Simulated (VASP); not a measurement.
# Pd (Im-3m) in VASP: a series of runs

Pd is run at these levels: PBE; tasks: single point.

Everything below comes from runs of VASP 6.6.1. Logs are shortened: lines on timing, memory, paths and dates and some standing lists are left out, and cuts for length are marked.

### 1 The cell of the first run

Symmetry: Im-3m, No. 229, cubic system. The conventional cell has a = 3.054 Å, b = 3.054 Å, c = 3.054 Å, α = 90.00°, β = 90.00°, γ = 90.00°. Within 3.5 Å of Pd (site symmetry m-3m) lie 14 Pd at 2.64 to 3.05 Å.

This isn't the form of Pd at room conditions, which is fcc.

### 2 Single point, PBE (14.24 Å³/atom)

Input file INCAR:

```
PREC = Accurate
ENCUT = 500
EDIFF = 1E-6
ISMEAR = -1
SIGMA = 0.1
LREAL = False
LASPH = True
NELM = 120
ALGO = Normal
ISIF = 2
LWAVE = False
LCHARG = True
GGA = PE
LELF = True
LVHAR = True
NBANDS = 11
GGA_COMPAT = False
```

Input file KPOINTS:

```
Automatic mesh
0
Gamma
  23 23 23
```

Input file POSCAR:

```
Pd
1.0
   -1.5270703008      1.5270703008      1.5270703008
    1.5270703008     -1.5270703008      1.5270703008
    1.5270703008      1.5270703008     -1.5270703008
Pd
1
Direct
    0.0000000000      0.0000000000      0.0000000000
```

Potentials or basis: VASP PAW PBE potentials, release 64 (Pd).

The run is started by

```sh
> cat potpaw_PBE.64/Pd/POTCAR > POTCAR
> mpirun -np 1 vasp_std > vasp.out
```

OUTCAR:

```text
PREC = Accurate
   ENCUT = 500
   EDIFF = 1E-6
   ISMEAR = -1
   LREAL = False
   LASPH = True
   NELM = 120
   ISIF = 2
   GGA = PE

 ion  position               nearest neighbor table
   1  0.000  0.000  0.000-

  LATTYP: Found a body centered cubic cell.
 ALAT       =     3.0541406016

  Lattice vectors:

 A1 = (  -1.5270703008,   1.5270703008,   1.5270703008)
 A2 = (   1.5270703008,  -1.5270703008,   1.5270703008)
 A3 = (   1.5270703008,   1.5270703008,  -1.5270703008)

Analysis of symmetry for initial positions (statically):
=====================================================================
 Subroutine PRICEL returns:
 Original cell was already a primitive cell.

 Routine SETGRP: Setting up the symmetry group for a
 body centered cubic supercell.

 Subroutine GETGRP returns: Found 48 space group operations
 (whereof 48 operations were pure point group operations)
 out of a pool of 48 trial point group operations.

The static configuration has the point symmetry O_h .

Analysis of symmetry for dynamics (positions and initial velocities):
=====================================================================
 Subroutine PRICEL returns:
 Original cell was already a primitive cell.

 Routine SETGRP: Setting up the symmetry group for a
 body centered cubic supercell.

 Subroutine GETGRP returns: Found 48 space group operations
 (whereof 48 operations were pure point group operations)
 out of a pool of 48 trial point group operations.

The dynamic configuration has the point symmetry O_h .

 Subroutine INISYM returns: Found 48 space group operations
 (whereof 48 operations are pure point group operations),
 and found     1 'primitive' translations

----------------------------------------------------------------------------------------

                                     Primitive cell

  volume of cell :      14.2442

  direct lattice vectors                    reciprocal lattice vectors
    -1.527070301  1.527070301  1.527070301     0.000000000  0.327424350  0.327424350
     1.527070301 -1.527070301  1.527070301     0.327424350  0.000000000  0.327424350
     1.527070301  1.527070301 -1.527070301     0.327424350  0.327424350  0.000000000

  length of vectors
     2.644963348  2.644963348  2.644963348     0.463047956  0.463047956  0.463047956

  position of ions in fractional coordinates (direct lattice)
     0.000000000  0.000000000  0.000000000

  ion indices of the primitive-cell ions
   primitive index   ion index
                 1           1

----------------------------------------------------------------------------------------

 KPOINTS: Automatic mesh

Automatic generation of k-mesh.
 Grid dimensions read from file:
 generate k-points for:   23   23   23

 Generating k-lattice:

  Cartesian coordinates                     Fractional coordinates (reciprocal lattice)
     0.000000000  0.014235841  0.014235841     0.043478261  0.000000000  0.000000000
     0.014235841  0.000000000  0.014235841     0.000000000  0.043478261  0.000000000
     0.014235841  0.014235841  0.000000000     0.000000000  0.000000000  0.043478261

  Length of vectors
     0.020132520  0.020132520  0.020132520

  Shift w.r.t. Gamma in fractional coordinates (k-lattice)
     0.000000000  0.000000000  0.000000000

 Subroutine IBZKPT returns following result:
 ===========================================

 Found    364 irreducible k-points:

 Following reciprocal coordinates:
            Coordinates               Weight
  0.000000  0.000000  0.000000      1.000000
  0.043478  0.000000  0.000000     12.000000
  0.086957  0.000000  0.000000     12.000000
  0.130435  0.000000  0.000000     12.000000
  0.173913  0.000000  0.000000     12.000000
  0.217391  0.000000  0.000000     12.000000
[... 16 lines left out ...]
  0.478261  0.043478 -0.000000     24.000000
  0.086957  0.086957  0.000000     24.000000
 [... further k-points ...]
   k-points           NKPTS =    364   k-points in BZ     NKDIM =    364   number of bands    NBANDS=     11
   number of dos      NEDOS =    301   number of ions     NIONS =      1
   total plane-waves  NPLWV =   8000
   dimension x,y,z NGX =    20 NGY =   20 NGZ =   20
   dimension x,y,z NGXF=    40 NGYF=   40 NGZF=   40
   ions per type =               1
   NGX,Y,Z   is equivalent  to a cutoff of  12.57, 12.57, 12.57 a.u.
   NGXF,Y,Z  is equivalent  to a cutoff of  25.14, 25.14, 25.14 a.u.
 SYSTEM =  unknown system
   PREC   = accura    normal or accurate (medium, high low for compatibility)
   ISTART =      0    job   : 0-new  1-cont  2-samecut
   ICHARG =      2    charge: 1-file 2-atom 10-const
   ISPIN  =      1    spin polarized calculation?
   LNONCOLLINEAR =      F non collinear calculations
   LSORBIT =      F    spin-orbit coupling
   LASPH  =      T    aspherical Exc in radial PAW
   ENCUT  =  500.0 eV  36.75 Ry    6.06 a.u.   4.82  4.82  4.82*2*pi/ulx,y,z
   NELM   =    120;   NELMIN=  2; NELMDL= -5     # of ELM steps
   EDIFF  = 0.1E-05   stopping-criterion for ELM
   LREAL  =      F    real-space projection
   EDIFFG = 0.1E-04   stopping-criterion for IOM
   NSW    =      0    number of steps for IOM
   IBRION =     -1    ionic relax: 0-MD 1-quasi-New 2-CG
   NFREE  =      0    steps in history (QN), initial steepest desc. (CG)
   ISIF   =      2    stress and relaxation
   ISYM   =      2    0-nonsym 1-usesym 2-fastsym
   POTIM  = 0.5000    time-step for ionic-motion
   TEBEG  =    0.0;   TEEND  =   0.0 temperature during run
   PSTRESS=    0.0 pullay stress
   NELECT =      10.0000    total number of electrons
   NUPDOWN=      -1.0000    fix difference up-down
   EMIN   =  10.00;   EMAX   =-10.00  energy-range for DOS
   EFERMI =   0.00;   METHOD = LEGACY
   ISMEAR =    -1;   SIGMA  =   0.10  broadening in eV -4-tet -1-fermi 0-gaus
   EFERMI_NEDOS =   21; number of points for ismear=-14 and -15
   IALGO  =     38    algorithm
   IMIX   =      4    mixing-type and parameters
     AMIX     =   0.40;   BMIX     =  1.00
     AMIX_MAG =   1.60;   BMIX_MAG =  1.00
  volume/ion in A,a.u.               =      14.24        96.12
  Fermi-wavevector in a.u.,A,eV,Ry     =   1.454998  2.749548 28.803804  2.117020
  Thomas-Fermi vector in A             =   2.572084
   LORBIT       =      0    0 simple, 1 ext, 2 COOP (PROOUT), +10 PAW based schemes
   GGA     = PE    functional components
   LHFCALC =     F    Hartree Fock is set to
   AEXX    =    0.0000 exact exchange contribution
   IVDW    =     0    specifies the selected vdW correction
   LEPSILON=     F    determine dielectric tensor
   LRPA    =     F    only Hartree local field effects (RPA)
 non-spin polarized calculation
  energy-cutoff  :      500.00
  volume of cell :       14.24
 maximum number of plane-waves:       371
   NGX =  9   NGY =  9   NGZ =  9

 number of electron      10.0000000 magnetization

 number of electron       9.9999995 magnetization

 Free energy of the ion-electron system (eV)
  ---------------------------------------------------
  ext. energy  EPLUGINS =         0.00000000
  ---------------------------------------------------
  free energy    TOTEN  =        -5.13838687 eV

  energy without entropy =       -5.10062135  energy(sigma->0) =       -5.11950411

 E-fermi :  10.3759     XC(G=0): -13.3987

 val. band max:       10.3752688757   @ k =  -0.3913  -0.4783   0.1739
 cond. band min:      10.3833237041   @ k =  -0.4783   0.4783   0.4348
 fundamental gap:      0.0080548284
 Fermi energy:        10.3759339587

 k-point     1 :       0.0000    0.0000    0.0000
  band No.  band energies     occupation
      1       2.9792      2.00000
      2       7.2550      2.00000
      3       7.2550      2.00000
      4       7.2550      2.00000
      5       9.3559      1.99993
      6       9.3559      1.99993
      7      29.8426      0.00000
      8      29.8426      0.00000
      9      29.8426      0.00000
     10      36.6290      0.00000
     11      38.8310      0.00000

 k-point     2 :       0.0435    0.0000    0.0000
  band No.  band energies     occupation
      1       3.0547      2.00000
      2       7.2283      2.00000
      3       7.2560      2.00000
      4       7.3099      2.00000
      5       9.3232      1.99995
      6       9.3578      1.99992
      7      29.8227      0.00000
      8      29.8623      0.00000
      9      29.9382      0.00000
     10      36.6228      0.00000
     11      37.9602      0.00000

 k-point     3 :       0.0870    0.0000    0.0000
  band No.  band energies     occupation
      1       3.2761      2.00000
      2       7.1509      2.00000
      3       7.2574      2.00000
      4       7.4727      2.00000
      5       9.2370      1.99998
      6       9.3639      1.99992
      7      29.7103      0.00000
      8      29.8857      0.00000
      9      30.2190      0.00000
     10      36.5836      0.00000
     11      36.7816      0.00000

 k-point     4 :       0.1304    0.0000    0.0000
  band No.  band energies     occupation
      1       3.6261      2.00000
      2       7.0308      2.00000
      3       7.2584      2.00000
      4       7.7376      2.00000
      5       9.1297      1.99999
      6       9.3755      1.99991
      7      29.3560      0.00000
      8      29.8056      0.00000
      9      30.6681      0.00000
     10      35.9234      0.00000
     11      36.3584      0.00000
[... 239 lines left out ...]
 k-point    22 :       0.4348    0.0435    0.0000
  band No.  band energies     occupation
      1       4.8505      2.00000
      2       6.0139      2.00000
      3       9.2523      1.99997
      4       9.5144      1.99964
      5      10.5815      0.22695
      6      11.8945      0.00000
      7      19.0938      0.00000
      8      25.6957      0.00000
      9      28.5785      0.00000
     10      35.2744      0.00000
     11      36.3429      0.00000

 k-point    23 :       0.4783    0.0435   -0.0000
  band No.  band energies     occupation
      1       4.8259      2.00000
      2       5.9930      2.00000
      3       9.2793      1.99997
      4       9.5217      1.99961
      5      10.7167      0.06413
      6      12.1856      0.00000
      7      18.6533      0.00000
      8      25.6001      0.00000
      9      28.3978      0.00000
     10      35.3848      0.00000
     11      36.3677      0.00000

 k-point    24 :       0.0870    0.0870    0.0000
  band No.  band energies     occupation
      1       3.8297      2.00000
      2       7.0360      2.00000
      3       7.1325      2.00000
      4       7.9476      2.00000
      5       9.0510      2.00000
      6       9.4109      1.99987
      7      29.1700      0.00000
      8      29.8424      0.00000
      9      30.6497      0.00000
     10      35.1889      0.00000
     11      36.1472      0.00000

 [... further k-points ...]

------------------------ aborting loop because EDIFF is reached ----------------------------------------

  FORCE on cell =-STRESS in cart. coord.  units (eV):
  Direction    XX          YY          ZZ          XY          YZ          ZX
  --------------------------------------------------------------------------------------
  -------------------------------------------------------------------------------------
  Total        1.4607161      1.4607161      1.4607161      0.0000000     -0.0000000      0.0000000
  in kB      164.3006639    164.3006639    164.3006639      0.0000000     -0.0000000      0.0000000
  external PRESSURE =     164.3006639 kB  Pullay stress =       0.0000000 kB

 VOLUME and BASIS-vectors are now :
 -----------------------------------------------------------------------------
  energy-cutoff  :      500.00
  volume of cell :       14.24
      direct lattice vectors                 reciprocal lattice vectors
    -1.527070301  1.527070301  1.527070301     0.000000000  0.327424350  0.327424350
     1.527070301 -1.527070301  1.527070301     0.327424350  0.000000000  0.327424350
     1.527070301  1.527070301 -1.527070301     0.327424350  0.327424350  0.000000000

 POSITION                                       TOTAL-FORCE (eV/Angst)
 -----------------------------------------------------------------------------------
      0.00000      0.00000      0.00000        -0.000000     -0.000000      0.000000
 -----------------------------------------------------------------------------------
    total drift:                                0.000000     -0.000000      0.000000

  FREE ENERGIE OF THE ION-ELECTRON SYSTEM (eV)
  ---------------------------------------------------
  free  energy   TOTEN  =        -5.1383868747 eV

  energy  without entropy=       -5.1006213480  energy(sigma->0) =       -5.11950411
```

It took 61 s on 1 thread of Intel Xeon (Emerald Rapids), shared host; peak memory 0.17 GiB.

Results:

```
Free energy            : -5.1384 eV
Pressure               : 16.4 GPa
Band gap on the k mesh : zero (bands 5 and 6 overlap by 1.78 eV)
```

Caveat: the cell stands under pressure.

(Part 1 of 3 ends here.)
